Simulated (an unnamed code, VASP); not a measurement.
# Zn2S: VASP beside the unnamed code

```
CELL_PARAMETERS angstrom
6.31494 0.00000 0.00000
-3.15747 5.46890 0.00000
0.00000 0.00000 3.69312
ATOMIC_POSITIONS crystal
Zn 0.25600 0.00000 0.00000
Zn 0.74399 0.74399 0.00000
Zn 0.00000 0.25600 0.00000
Zn 0.58901 0.00000 0.50000
Zn 0.41099 0.41099 0.50000
Zn 0.00000 0.58901 0.50000
S 0.33333 0.66667 0.00000
S 0.66667 0.33333 0.00000
S 0.00000 0.00000 0.50000
```

Alike in both runs: task single point; functional PBE; k mesh 3 × 3 × 6; occupations gaussian, width 0.1 eV; no spin polarisation.

|  | VASP | unnamed code |
| --- | --- | --- |
| version | VASP 6.6.1 | unnamed code |
| potentials or method | VASP PAW PBE potentials, release 64 (Zn, S), cutoff 500 eV | scalar-relativistic, plane waves, PAW |
| valence electrons in the cell | 90 | 90 |

```tsv
	VASP	unnamed code	unnamed code less VASP
gap on the k mesh at the Fermi level (eV)	none	none	-
pressure (GPa)	21.8	21.5	-0.28
traceless stress, the component that is largest in VASP (GPa)	-2.21	-2.16	+0.047
rms of the force components (eV/Å)	0.108	0.107	-0.0005
```

Atom by atom the forces differ by 0.001 eV/Å (rms over components). A gap of «none» marks a metal or a gap that the smearing closes. The functional is the same, so the differences come from potentials, cutoffs and numerics.

The k mesh is coarse, so the values compare programs but aren't converged.

Run times:

- unnamed code: 9.4 s of wall time on 1 thread of an Arm Neoverse V2, started by `dft run input.yaml --threads 1 --pin off --max-ram 2560MiB --backend cpu --events-out ev --progress --plain --runs-dir out`.

Each run was timed once on a host shared with other jobs, which can slow it. A run may also have computed things that aren't shown. The unnamed code was a development build.
